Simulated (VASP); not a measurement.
# BN (P6_3/mmc) in VASP: single point with LDA

Aim: the single point of BN with LDA.

Program: VASP 6.6.1. These are calculated values, not measurements. Logs are shortened: lines on timing, memory, paths and dates and some standing lists are left out, and cuts for length are marked.

### Step 1. The cell of the first run

The structure is hexagonal, space group P6_3/mmc (No. 194). The conventional cell has a = 2.498 Å, b = 2.498 Å, c = 6.636 Å, α = 90.00°, β = 90.00°, γ = 120.00°. B (site symmetry -6m2) has 3 N at 1.44 Å within 1.9 Å. N (site symmetry -6m2) has 3 B at 1.44 Å within 1.9 Å.

### Step 2. Single point, LDA

Input file INCAR:

```
SYSTEM = BN
PREC     = Accurate       ! precision mode
ENCUT    = 600            ! plane-wave cutoff, eV
EDIFF    = 1E-6           ! SCF threshold, eV
ISMEAR   = 0              ! smearing method
SIGMA    = 0.01           ! smearing width, eV
LREAL    = .FALSE.        ! projectors in reciprocal space
LASPH    = .TRUE.         ! aspherical terms in the spheres
NELM     = 120            ! most SCF steps
ALGO     = Normal         ! electronic algorithm
ISIF     = 2              ! what is computed and relaxed
LWAVE    = .FALSE.        ! write WAVECAR
LCHARG   = .TRUE.         ! write CHGCAR
GGA      = CA             ! functional
LELF     = .TRUE.         ! ELF
LVHAR    = .TRUE.       
NBANDS   = 16             ! bands
GGA_COMPAT= .FALSE.
```

Input file KPOINTS:

```
regular mesh
0
G
  12 12 4
  0 0 0
```

Input file POSCAR:

```
BN
1.0
    2.4982400000      0.0000000000      0.0000000000
   -1.2491200000      2.1635390000      0.0000000000
    0.0000000000      0.0000000000      6.6357000000
B N
2 2
Direct
    0.3333333333      0.6666666667      0.2500000000
    0.6666666667      0.3333333333      0.7500000000
    0.3333333333      0.6666666667      0.7500000000
    0.6666666667      0.3333333333      0.2500000000
```

Potentials or basis: VASP PAW LDA potentials, release 64 (B, N).

The run is started by

```sh
> cat potpaw_LDA.64/B/POTCAR potpaw_LDA.64/N/POTCAR > POTCAR
> mpirun -np 1 vasp_std > vasp.out
```

OUTCAR:

```text
SYSTEM = BN
   PREC = Accurate
   ENCUT = 600
   EDIFF = 1E-6
   ISMEAR = 0
   LREAL = .FALSE.
   LASPH = .TRUE.
   NELM = 120
   ISIF = 2
   GGA = CA

 ion  position               nearest neighbor table
   1  0.333  0.667  0.250-   4 1.44   4 1.44   4 1.44
   2  0.667  0.333  0.750-   3 1.44   3 1.44   3 1.44
   3  0.333  0.667  0.750-   2 1.44   2 1.44   2 1.44
   4  0.667  0.333  0.250-   1 1.44   1 1.44   1 1.44

  LATTYP: Found a hexagonal cell.
 ALAT       =     2.4982400000
 C/A-ratio  =     2.6561499296

  Lattice vectors:

 A1 = (   2.4982400000,   0.0000000000,   0.0000000000)
 A2 = (  -1.2491200000,   2.1635390000,   0.0000000000)
 A3 = (   0.0000000000,   0.0000000000,   6.6357000000)

Analysis of symmetry for initial positions (statically):
=====================================================================
 Subroutine PRICEL returns:
 Original cell was already a primitive cell.

 Routine SETGRP: Setting up the symmetry group for a
 hexagonal supercell.

 Subroutine GETGRP returns: Found 24 space group operations
 (whereof 12 operations were pure point group operations)
 out of a pool of 24 trial point group operations.

The static configuration has the point symmetry D_3d.
 The point group associated with its full space group is D_6h.

Analysis of symmetry for dynamics (positions and initial velocities):
=====================================================================
 Subroutine PRICEL returns:
 Original cell was already a primitive cell.

 Routine SETGRP: Setting up the symmetry group for a
 hexagonal supercell.

 Subroutine GETGRP returns: Found 24 space group operations
 (whereof 12 operations were pure point group operations)
 out of a pool of 24 trial point group operations.

The dynamic configuration has the point symmetry D_3d.
 The point group associated with its full space group is D_6h.

 Subroutine INISYM returns: Found 24 space group operations
 (whereof 12 operations are pure point group operations),
 and found     1 'primitive' translations

----------------------------------------------------------------------------------------

                                     Primitive cell

  volume of cell :      35.8662

  direct lattice vectors                    reciprocal lattice vectors
     2.498240000  0.000000000  0.000000000     0.400281798  0.231102837  0.000000000
    -1.249120000  2.163539000  0.000000000     0.000000000  0.462205673  0.000000000
     0.000000000  0.000000000  6.635700000     0.000000000  0.000000000  0.150700002

  length of vectors
     2.498240000  2.498239736  6.635700000     0.462205624  0.462205673  0.150700002

  position of ions in fractional coordinates (direct lattice)
     0.333333333  0.666666667  0.250000000
     0.666666667  0.333333333  0.750000000
     0.333333333  0.666666667  0.750000000
     0.666666667  0.333333333  0.250000000

  ion indices of the primitive-cell ions
   primitive index   ion index
                 1           1
                 2           2
                 3           3
                 4           4

----------------------------------------------------------------------------------------

 KPOINTS: regular mesh

Automatic generation of k-mesh.
 Grid dimensions read from file:
 generate k-points for:   12   12    4

 Generating k-lattice:

  Cartesian coordinates                     Fractional coordinates (reciprocal lattice)
     0.033356817  0.019258570  0.000000000     0.083333333  0.000000000  0.000000000
     0.000000000  0.038517139  0.000000000     0.000000000  0.083333333  0.000000000
     0.000000000  0.000000000  0.037675000     0.000000000  0.000000000  0.250000000

  Length of vectors
     0.038517135  0.038517139  0.037675000

  Shift w.r.t. Gamma in fractional coordinates (k-lattice)
     0.000000000  0.000000000  0.000000000

 Subroutine IBZKPT returns following result:
 ===========================================

 Found     57 irreducible k-points:

 Following reciprocal coordinates:
            Coordinates               Weight
  0.000000  0.000000  0.000000      1.000000
  0.083333 -0.000000  0.000000      6.000000
  0.166667  0.000000  0.000000      6.000000
  0.250000  0.000000  0.000000      6.000000
  0.333333  0.000000  0.000000      6.000000
  0.416667 -0.000000  0.000000      6.000000
[... 16 lines left out ...]
  0.250000  0.000000  0.250000     12.000000
  0.333333  0.000000  0.250000     12.000000
 [... further k-points ...]
   k-points           NKPTS =     57   k-points in BZ     NKDIM =     57   number of bands    NBANDS=     16
   number of dos      NEDOS =    301   number of ions     NIONS =      4
   total plane-waves  NPLWV =  21600
   dimension x,y,z NGX =    20 NGY =   20 NGZ =   54
   dimension x,y,z NGXF=    40 NGYF=   40 NGZF=  108
   ions per type =               2   2
   NGX,Y,Z   is equivalent  to a cutoff of  13.31, 13.31, 13.53 a.u.
   NGXF,Y,Z  is equivalent  to a cutoff of  26.62, 26.62, 27.06 a.u.
 SYSTEM =  BN
   PREC   = accura    normal or accurate (medium, high low for compatibility)
   ISTART =      0    job   : 0-new  1-cont  2-samecut
   ICHARG =      2    charge: 1-file 2-atom 10-const
   ISPIN  =      1    spin polarized calculation?
   LNONCOLLINEAR =      F non collinear calculations
   LSORBIT =      F    spin-orbit coupling
   LASPH  =      T    aspherical Exc in radial PAW
   ENCUT  =  600.0 eV  44.10 Ry    6.64 a.u.   4.99  4.99 13.25*2*pi/ulx,y,z
   NELM   =    120;   NELMIN=  2; NELMDL= -5     # of ELM steps
   EDIFF  = 0.1E-05   stopping-criterion for ELM
   LREAL  =      F    real-space projection
   EDIFFG = 0.1E-04   stopping-criterion for IOM
   NSW    =      0    number of steps for IOM
   IBRION =     -1    ionic relax: 0-MD 1-quasi-New 2-CG
   NFREE  =      0    steps in history (QN), initial steepest desc. (CG)
   ISIF   =      2    stress and relaxation
   ISYM   =      2    0-nonsym 1-usesym 2-fastsym
   POTIM  = 0.5000    time-step for ionic-motion
   TEBEG  =    0.0;   TEEND  =   0.0 temperature during run
   PSTRESS=    0.0 pullay stress
   NELECT =      16.0000    total number of electrons
   NUPDOWN=      -1.0000    fix difference up-down
   EMIN   =  10.00;   EMAX   =-10.00  energy-range for DOS
   EFERMI =   0.00;   METHOD = LEGACY
   ISMEAR =     0;   SIGMA  =   0.01  broadening in eV -4-tet -1-fermi 0-gaus
   EFERMI_NEDOS =   21; number of points for ismear=-14 and -15
   IALGO  =     38    algorithm
   IMIX   =      4    mixing-type and parameters
     AMIX     =   0.40;   BMIX     =  1.00
     AMIX_MAG =   1.60;   BMIX_MAG =  1.00
  volume/ion in A,a.u.               =       8.97        60.51
  Fermi-wavevector in a.u.,A,eV,Ry     =   1.250891  2.363842 21.289435  1.564729
  Thomas-Fermi vector in A             =   2.384864
   LORBIT       =      0    0 simple, 1 ext, 2 COOP (PROOUT), +10 PAW based schemes
   GGA     = CA    functional components
   LHFCALC =     F    Hartree Fock is set to
   AEXX    =    0.0000 exact exchange contribution
   IVDW    =     0    specifies the selected vdW correction
   LEPSILON=     F    determine dielectric tensor
   LRPA    =     F    only Hartree local field effects (RPA)
 non-spin polarized calculation
 Gauss-broadening in eV      SIGMA  =   0.01
  energy-cutoff  :      600.00
  volume of cell :       35.87
 maximum number of plane-waves:      1224
 NGX is ok and might be reduce to    20

 number of electron      16.0000002 magnetization

 Free energy of the ion-electron system (eV)
  ---------------------------------------------------
  ext. energy  EPLUGINS =         0.00000000
  ---------------------------------------------------
  free energy    TOTEN  =       -38.58187385 eV

  energy without entropy =      -38.58187385  energy(sigma->0) =      -38.58187385

 E-fermi :   2.2376     XC(G=0): -10.5395

 val. band max:        2.1811894769   @ k =   0.3333   0.3333   0.5000
 cond. band min:       6.2666350287   @ k =   0.5000   0.0000   0.0000
 fundamental gap:      4.0854455518
 Fermi energy:         2.2375625443

 k-point     1 :       0.0000    0.0000    0.0000
  band No.  band energies     occupation
      1     -15.4491      2.00000
      2     -15.1331      2.00000
      3      -4.1868      2.00000
      4      -1.9677      2.00000
      5       0.8477      2.00000
      6       0.8477      2.00000
[... 8 lines left out ...]
     15      14.6282      0.00000
     16      15.1161      0.00000

 k-point     2 :       0.0833   -0.0000    0.0000
  band No.  band energies     occupation
      1     -15.3123      2.00000
      2     -15.0013      2.00000
      3      -3.9978      2.00000
      4      -1.7984      2.00000
      5       0.2983      2.00000
      6       0.3312      2.00000
[... 8 lines left out ...]
     15      14.6133      0.00000
     16      15.0723      0.00000

 k-point     3 :       0.1667    0.0000    0.0000
  band No.  band energies     occupation
      1     -14.9088      2.00000
      2     -14.6129      2.00000
      3      -3.4373      2.00000
      4      -1.3005      2.00000
      5      -1.1022      2.00000
      6      -1.0614      2.00000
[... 8 lines left out ...]
     15      15.9971      0.00000
     16      16.1260      0.00000

 k-point     4 :       0.2500    0.0000    0.0000
  band No.  band energies     occupation
      1     -14.2640      2.00000
      2     -13.9947      2.00000
      3      -2.8911      2.00000
      4      -2.8280      2.00000
      5      -2.5294      2.00000
      6      -0.7954      2.00000
[... 8 lines left out ...]
     15      17.2817      0.00000
     16      18.1515      0.00000

 k-point     5 :       0.3333    0.0000    0.0000
  band No.  band energies     occupation
      1     -13.4424      2.00000
      2     -13.2158      2.00000
      3      -4.6831      2.00000
      4      -4.5982      2.00000
      5      -1.4294      2.00000
      6      -1.3665      2.00000
[... 8 lines left out ...]
     15      17.7487      0.00000
     16      20.6729      0.00000

 k-point     6 :       0.4167   -0.0000    0.0000
  band No.  band energies     occupation
      1     -12.6123      2.00000
      2     -12.4583      2.00000
      3      -6.1201      2.00000
      4      -6.0347      2.00000
      5      -1.8445      2.00000
      6      -1.7788      2.00000
[... 8 lines left out ...]
     15      17.0531      0.00000
     16      20.8561      0.00000
[... 267 lines left out ...]
 k-point    21 :       0.0833   -0.0000    0.2500
  band No.  band energies     occupation
      1     -15.2694      2.00000
      2     -15.0496      2.00000
      3      -3.7316      2.00000
      4      -2.2008      2.00000
      5       0.3047      2.00000
      6       0.3296      2.00000
[... 8 lines left out ...]
     15      14.6641      0.00000
     16      14.9738      0.00000

 k-point    22 :       0.1667    0.0000    0.2500
  band No.  band energies     occupation
      1     -14.8678      2.00000
      2     -14.6587      2.00000
      3      -3.1803      2.00000
      4      -1.7061      2.00000
      5      -1.0900      2.00000
      6      -1.0454      2.00000
[... 8 lines left out ...]
     15      15.8953      0.00000
     16      15.9789      0.00000

 k-point    23 :       0.2500    0.0000    0.2500
  band No.  band energies     occupation
      1     -14.2265      2.00000
      2     -14.0362      2.00000
      3      -2.9014      2.00000
      4      -2.8450      2.00000
      5      -2.2585      2.00000
      6      -0.8599      2.00000
[... 8 lines left out ...]
     15      18.1670      0.00000
     16      18.2502      0.00000

 k-point    24 :       0.3333    0.0000    0.2500
  band No.  band energies     occupation
      1     -13.4105      2.00000
      2     -13.2503      2.00000
      3      -4.6746      2.00000
      4      -4.6140      2.00000
      5      -1.4201      2.00000
      6      -1.3758      2.00000
[... 8 lines left out ...]
     15      18.7717      0.00000
     16      20.6990      0.00000

 [... further k-points ...]

------------------------ aborting loop because EDIFF is reached ----------------------------------------

  FORCE on cell =-STRESS in cart. coord.  units (eV):
  Direction    XX          YY          ZZ          XY          YZ          ZX
  --------------------------------------------------------------------------------------
  -------------------------------------------------------------------------------------
  Total       -0.8047241     -0.8047239     -0.1807256      0.0000000      0.0000000      0.0000000
  in kB      -35.9477703    -35.9477602     -8.0731818      0.0000000      0.0000000      0.0000000
  external PRESSURE =     -26.6562374 kB  Pullay stress =       0.0000000 kB

 VOLUME and BASIS-vectors are now :
 -----------------------------------------------------------------------------
  energy-cutoff  :      600.00
  volume of cell :       35.87
      direct lattice vectors                 reciprocal lattice vectors
     2.498240000  0.000000000  0.000000000     0.400281798  0.231102837  0.000000000
    -1.249120000  2.163539000  0.000000000     0.000000000  0.462205673  0.000000000
     0.000000000  0.000000000  6.635700000     0.000000000  0.000000000  0.150700002

 POSITION                                       TOTAL-FORCE (eV/Angst)
 -----------------------------------------------------------------------------------
     -0.00000      1.44236      1.65892        -0.000000      0.000000      0.000000
      1.24912      0.72118      4.97677         0.000000     -0.000000      0.000000
     -0.00000      1.44236      4.97677        -0.000000      0.000000      0.000000
      1.24912      0.72118      1.65892         0.000000     -0.000000      0.000000
 -----------------------------------------------------------------------------------
    total drift:                                0.000000     -0.000000      0.000000

  FREE ENERGIE OF THE ION-ELECTRON SYSTEM (eV)
  ---------------------------------------------------
  free  energy   TOTEN  =       -38.5818738459 eV

  energy  without entropy=      -38.5818738459  energy(sigma->0) =      -38.58187385
```

Run time: 31 s. Hardware: 1 thread of Intel Xeon (Emerald Rapids), shared host; peak memory 0.16 GiB.

What came out:

* Free energy: -38.5819 eV
* Pressure: -2.7 GPa
* Band gap on the k mesh: 4.09 eV (least direct gap 4.51 eV)
